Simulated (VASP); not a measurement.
# Na (P6_3/mmc) in VASP: notebook

Runs on Na. Level: PBE. Tasks: single point.

Program: VASP 6.6.1. These are calculated values, not measurements. Logs are shortened: lines on timing, memory, paths and dates and some standing lists are left out, and cuts for length are marked.

## (1) The cell of the first run

The structure is hexagonal, space group P6_3/mmc (No. 194). The conventional cell has a = 3.673 Å, b = 3.673 Å, c = 6.462 Å, α = 90.00°, β = 90.00°, γ = 120.00°. Within 4.8 Å of Na (site symmetry -6m2) lie 12 Na at 3.67 to 3.86 Å.

This isn't the form of Na at room conditions, which is bcc.

## (2) Single point, PBE (strain -0.025 along x and y, +0.050 along z)

File INCAR:

```
PREC = Accurate ; ENCUT = 520
EDIFF = 1E-6 ; ISMEAR = 0
SIGMA = 0.15 ; LREAL = False
LASPH = True ; NELM = 100
ALGO = Fast ; ISIF = 2
LWAVE = False ; LCHARG = False
GGA = PE ; NBANDS = 14
```

File KPOINTS:

```
Automatic mesh
0
Gamma
  15 15 8
```

File POSCAR:

```
Na
1.0
    3.6728259727      0.0000000000      0.0000000000
   -1.8364129863      3.1807605960      0.0000000000
    0.0000000000      0.0000000000      6.4617000000
Na
2
Direct
    0.3333333333      0.6666666667      0.2500000000
    0.6666666667      0.3333333333      0.7500000000
```

Potentials or basis: VASP PAW PBE potentials, release 64 (Na_pv).

Launch:

```sh
$ cat potpaw_PBE.64/Na_pv/POTCAR > POTCAR
$ mpirun -np 1 vasp_std > vasp.out
```

OUTCAR:

```text
PREC = Accurate
   ENCUT = 520
   EDIFF = 1E-6
   ISMEAR = 0
   LREAL = False
   LASPH = True
   NELM = 100
   ISIF = 2
   GGA = PE

 ion  position               nearest neighbor table
   1  0.333  0.667  0.250-
   2  0.667  0.333  0.750-

  LATTYP: Found a hexagonal cell.
 ALAT       =     3.6728259727
 C/A-ratio  =     1.7593264827

  Lattice vectors:

 A1 = (   3.6728259727,   0.0000000000,   0.0000000000)
 A2 = (  -1.8364129863,   3.1807605960,   0.0000000000)
 A3 = (   0.0000000000,   0.0000000000,   6.4617000000)

Analysis of symmetry for initial positions (statically):
=====================================================================
 Subroutine PRICEL returns:
 Original cell was already a primitive cell.

 Routine SETGRP: Setting up the symmetry group for a
 hexagonal supercell.

 Subroutine GETGRP returns: Found 24 space group operations
 (whereof 12 operations were pure point group operations)
 out of a pool of 24 trial point group operations.

The static configuration has the point symmetry D_3d.
 The point group associated with its full space group is D_6h.

Analysis of symmetry for dynamics (positions and initial velocities):
=====================================================================
 Subroutine PRICEL returns:
 Original cell was already a primitive cell.

 Routine SETGRP: Setting up the symmetry group for a
 hexagonal supercell.

 Subroutine GETGRP returns: Found 24 space group operations
 (whereof 12 operations were pure point group operations)
 out of a pool of 24 trial point group operations.

The dynamic configuration has the point symmetry D_3d.
 The point group associated with its full space group is D_6h.

 Subroutine INISYM returns: Found 24 space group operations
 (whereof 12 operations are pure point group operations),
 and found     1 'primitive' translations

----------------------------------------------------------------------------------------

                                     Primitive cell

  volume of cell :      75.4880

  direct lattice vectors                    reciprocal lattice vectors
     3.672825973  0.000000000  0.000000000     0.272269911  0.157195106  0.000000000
    -1.836412986  3.180760596  0.000000000     0.000000000  0.314390213  0.000000000
     0.000000000  0.000000000  6.461700000     0.000000000  0.000000000  0.154758036

  length of vectors
     3.672825973  3.672825973  6.461700000     0.314390213  0.314390213  0.154758036

  position of ions in fractional coordinates (direct lattice)
     0.333333333  0.666666667  0.250000000
     0.666666667  0.333333333  0.750000000

  ion indices of the primitive-cell ions
   primitive index   ion index
                 1           1
                 2           2

----------------------------------------------------------------------------------------

 KPOINTS: Automatic mesh

Automatic generation of k-mesh.
 Grid dimensions read from file:
 generate k-points for:   15   15    8

 Generating k-lattice:

  Cartesian coordinates                     Fractional coordinates (reciprocal lattice)
     0.018151327  0.010479674  0.000000000     0.066666667  0.000000000  0.000000000
     0.000000000  0.020959348  0.000000000     0.000000000  0.066666667  0.000000000
     0.000000000  0.000000000  0.019344754     0.000000000  0.000000000  0.125000000

  Length of vectors
     0.020959348  0.020959348  0.019344754

  Shift w.r.t. Gamma in fractional coordinates (k-lattice)
     0.000000000  0.000000000  0.000000000

 Subroutine IBZKPT returns following result:
 ===========================================

 Found    135 irreducible k-points:

 Following reciprocal coordinates:
            Coordinates               Weight
  0.000000  0.000000  0.000000      1.000000
  0.066667  0.000000  0.000000      6.000000
  0.133333  0.000000  0.000000      6.000000
  0.200000  0.000000  0.000000      6.000000
  0.266667  0.000000  0.000000      6.000000
  0.333333  0.000000  0.000000      6.000000
[... 16 lines left out ...]
  0.333333  0.200000  0.000000     12.000000
  0.400000  0.200000  0.000000      6.000000
 [... further k-points ...]
   k-points           NKPTS =    135   k-points in BZ     NKDIM =    135   number of bands    NBANDS=     14
   number of dos      NEDOS =    301   number of ions     NIONS =      2
   total plane-waves  NPLWV =  37632
   dimension x,y,z NGX =    28 NGY =   28 NGZ =   48
   dimension x,y,z NGXF=    56 NGYF=   56 NGZF=   96
   ions per type =               2
   NGX,Y,Z   is equivalent  to a cutoff of  12.67, 12.67, 12.35 a.u.
   NGXF,Y,Z  is equivalent  to a cutoff of  25.35, 25.35, 24.70 a.u.
 SYSTEM =  unknown system
   PREC   = accura    normal or accurate (medium, high low for compatibility)
   ISTART =      0    job   : 0-new  1-cont  2-samecut
   ICHARG =      2    charge: 1-file 2-atom 10-const
   ISPIN  =      1    spin polarized calculation?
   LNONCOLLINEAR =      F non collinear calculations
   LSORBIT =      F    spin-orbit coupling
   LASPH  =      T    aspherical Exc in radial PAW
   ENCUT  =  520.0 eV  38.22 Ry    6.18 a.u.   6.83  6.83 12.01*2*pi/ulx,y,z
   NELM   =    100;   NELMIN=  2; NELMDL= -5     # of ELM steps
   EDIFF  = 0.1E-05   stopping-criterion for ELM
   LREAL  =      F    real-space projection
   EDIFFG = 0.1E-04   stopping-criterion for IOM
   NSW    =      0    number of steps for IOM
   IBRION =     -1    ionic relax: 0-MD 1-quasi-New 2-CG
   NFREE  =      0    steps in history (QN), initial steepest desc. (CG)
   ISIF   =      2    stress and relaxation
   ISYM   =      2    0-nonsym 1-usesym 2-fastsym
   POTIM  = 0.5000    time-step for ionic-motion
   TEBEG  =    0.0;   TEEND  =   0.0 temperature during run
   PSTRESS=    0.0 pullay stress
   NELECT =      14.0000    total number of electrons
   NUPDOWN=      -1.0000    fix difference up-down
   EMIN   =  10.00;   EMAX   =-10.00  energy-range for DOS
   EFERMI =   0.00;   METHOD = LEGACY
   ISMEAR =     0;   SIGMA  =   0.15  broadening in eV -4-tet -1-fermi 0-gaus
   EFERMI_NEDOS =   21; number of points for ismear=-14 and -15
   IALGO  =     68    algorithm
   IMIX   =      4    mixing-type and parameters
     AMIX     =   0.40;   BMIX     =  1.00
     AMIX_MAG =   1.60;   BMIX_MAG =  1.00
  volume/ion in A,a.u.               =      37.74       254.71
  Fermi-wavevector in a.u.,A,eV,Ry     =   0.933594  1.764237 11.858812  0.871598
  Thomas-Fermi vector in A             =   2.060312
   LORBIT       =      0    0 simple, 1 ext, 2 COOP (PROOUT), +10 PAW based schemes
   GGA     = PE    functional components
   LHFCALC =     F    Hartree Fock is set to
   AEXX    =    0.0000 exact exchange contribution
   IVDW    =     0    specifies the selected vdW correction
   LEPSILON=     F    determine dielectric tensor
   LRPA    =     F    only Hartree local field effects (RPA)
 non-spin polarized calculation
 RMM-DIIS sequential band-by-band and
 Gauss-broadening in eV      SIGMA  =   0.15
  energy-cutoff  :      520.00
  volume of cell :       75.49
 maximum number of plane-waves:      2046
 NGX is ok and might be reduce to    28

 number of electron      13.9999974 magnetization

 Free energy of the ion-electron system (eV)
  ---------------------------------------------------
  ext. energy  EPLUGINS =         0.00000000
  ---------------------------------------------------
  free energy    TOTEN  =        -2.61663574 eV

  energy without entropy =       -2.60458243  energy(sigma->0) =       -2.61060909

 E-fermi :   0.2987     XC(G=0):  -6.4544

 val. band max:        0.2808993229   @ k =   0.3333   0.2000   0.0000
 cond. band min:       0.3027687357   @ k =   0.2667   0.1333   0.3750
 fundamental gap:      0.0218694127
 Fermi energy:         0.2986903575

 k-point     1 :       0.0000    0.0000    0.0000
  band No.  band energies     occupation
      1     -24.6645      2.00000
      2     -24.6430      2.00000
      3     -24.6430      2.00000
      4     -24.6401      2.00000
      5     -24.6401      2.00000
      6     -24.6382      2.00000
      7      -2.9635      2.00000
      8       0.5287      0.03009
      9       0.7827      0.00001
     10      10.1478      0.00000
     11      10.7716      0.00000
     12      10.7722      0.00000
     13      11.1563      0.00000
     14      11.1895      0.00000

 k-point     2 :       0.0667    0.0000    0.0000
  band No.  band energies     occupation
      1     -24.6641      2.00000
      2     -24.6444      2.00000
      3     -24.6434      2.00000
      4     -24.6415      2.00000
      5     -24.6404      2.00000
      6     -24.6383      2.00000
      7      -2.8952      2.00000
      8       0.5898      0.00605
      9       0.8502      0.00000
     10       9.3807      0.00000
     11      10.1974      0.00000
     12      10.2808      0.00000
     13      10.8181      0.00000
     14      11.1973      0.00000

 k-point     3 :       0.1333    0.0000    0.0000
  band No.  band energies     occupation
      1     -24.6628      2.00000
      2     -24.6483      2.00000
      3     -24.6455      2.00000
      4     -24.6445      2.00000
      5     -24.6412      2.00000
      6     -24.6385      2.00000
      7      -2.6908      2.00000
      8       0.7732      0.00001
      9       1.0511      0.00000
     10       7.8448      0.00000
     11       9.5491      0.00000
     12       9.6807      0.00000
     13      10.5518      0.00000
     14      10.9285      0.00000
[... 324 lines left out ...]
 k-point    23 :       0.3333    0.2000    0.0000
  band No.  band energies     occupation
      1     -24.6708      2.00000
      2     -24.6678      2.00000
      3     -24.6573      2.00000
      4     -24.6533      2.00000
      5     -24.6503      2.00000
      6     -24.6433      2.00000
      7       0.2809      1.13321
      8       2.1475      0.00000
      9       3.5456      0.00000
     10       3.6443      0.00000
     11       4.4999      0.00000
     12       5.4096      0.00000
     13       6.3753      0.00000
     14       7.2848      0.00000

 k-point    24 :       0.4000    0.2000    0.0000
  band No.  band energies     occupation
      1     -24.6716      2.00000
      2     -24.6682      2.00000
      3     -24.6583      2.00000
      4     -24.6539      2.00000
      5     -24.6493      2.00000
      6     -24.6440      2.00000
      7       1.0909      0.00000
      8       1.2535      0.00000
      9       3.7677      0.00000
     10       4.4095      0.00000
     11       4.4194      0.00000
     12       4.6635      0.00000
     13       5.9006      0.00000
     14       7.2218      0.00000

 [... further k-points ...]

------------------------ aborting loop because EDIFF is reached ----------------------------------------

  FORCE on cell =-STRESS in cart. coord.  units (eV):
  Direction    XX          YY          ZZ          XY          YZ          ZX
  --------------------------------------------------------------------------------------
  -------------------------------------------------------------------------------------
  Total        0.0872486      0.0872486     -0.3186370      0.0000000      0.0000000      0.0000000
  in kB        1.8517868      1.8517868     -6.7628322      0.0000000      0.0000000      0.0000000
  external PRESSURE =      -1.0197529 kB  Pullay stress =       0.0000000 kB

 VOLUME and BASIS-vectors are now :
 -----------------------------------------------------------------------------
  energy-cutoff  :      520.00
  volume of cell :       75.49
      direct lattice vectors                 reciprocal lattice vectors
     3.672825973  0.000000000  0.000000000     0.272269911  0.157195106  0.000000000
    -1.836412986  3.180760596  0.000000000     0.000000000  0.314390213  0.000000000
     0.000000000  0.000000000  6.461700000     0.000000000  0.000000000  0.154758036

 POSITION                                       TOTAL-FORCE (eV/Angst)
 -----------------------------------------------------------------------------------
     -0.00000      2.12051      1.61543        -0.000000      0.000000     -0.000000
      1.83641      1.06025      4.84628         0.000000     -0.000000      0.000000
 -----------------------------------------------------------------------------------
    total drift:                               -0.000000      0.000000      0.000000

  FREE ENERGIE OF THE ION-ELECTRON SYSTEM (eV)
  ---------------------------------------------------
  free  energy   TOTEN  =        -2.6166357381 eV

  energy  without entropy=       -2.6045824337  energy(sigma->0) =       -2.61060909
```

It took 1.9 min on 1 thread of Oxide Virtual Turin-like, shared host; peak memory 0.21 GiB.

What came out:

```yaml
Free_energy: -2.6166 eV
Pressure: -0.1 GPa
Band_gap_on_the_k_mesh: zero (bands 7 and 8 overlap by 4.52 eV)
```

Stress tensor (GPa, compression positive):
```
 0.19  0.00  0.00
 0.00  0.19  0.00
 0.00  0.00 -0.68
```

Caveat: the cell differs from its parent crystal (strain -0.025 along x and y, +0.050 along z).

## (3) Single point, PBE (strain +0.025 along x and y, -0.050 along z)

File INCAR:

```
SYSTEM = Na
PREC = Accurate ; ENCUT = 520
EDIFF = 1E-7 ; ISMEAR = 0
SIGMA = 0.15 ; LREAL = .False.
LASPH = .True. ; NELM = 100
ALGO = Fast ; ISIF = 2
LWAVE = .False. ; LCHARG = .False.
GGA = PE ; NBANDS = 14
```

File KPOINTS:

```
Automatic mesh
0
Gamma
  15 15 8
  0 0 0
```

File POSCAR:

```
Na
1.0
    3.8611760225      0.0000000000      0.0000000000
   -1.9305880113      3.3438765240      0.0000000000
    0.0000000000      0.0000000000      5.8463000000
Na
2
Direct
    0.3333333333      0.6666666667      0.2500000000
    0.6666666667      0.3333333333      0.7500000000
```

Potentials or basis: VASP PAW PBE potentials, release 64 (Na_pv).

Launch:

```sh
$ cat potpaw_PBE.64/Na_pv/POTCAR > POTCAR
$ mpirun -np 1 vasp_std > vasp.out
```

Wall time 2.6 min (1 thread of Oxide Virtual Turin-like, shared host); peak memory 0.22 GiB.

It converged, with:

```
Free energy            : -2.6200 eV
Pressure               : -0.1 GPa
Band gap on the k mesh : zero (bands 7 and 8 overlap by 4.04 eV)
```

Stress tensor (GPa, compression positive):
```
-0.30  0.00  0.00
 0.00 -0.30  0.00
 0.00  0.00  0.32
```

Levels at points of the mesh, in eV from the Fermi level:
| k point | band 5 | band 6 | band 7 | band 8 | band 9 | band 10 |
| --- | --- | --- | --- | --- | --- | --- |
| (0.00, 0.00, 0.00) | -24.92 | -24.92 | -3.25 | 0.91 | 1.39 | 9.27 |
| (0.00, 0.00, 0.50) | -24.93 | -24.93 | -2.12 | -2.12 | 6.31 | 6.31 |

Caveat: the cell differs from its parent crystal (strain +0.025 along x and y, -0.050 along z).

The gap in the log of VASP goes by the Fermi energy; the results here count the filled bands.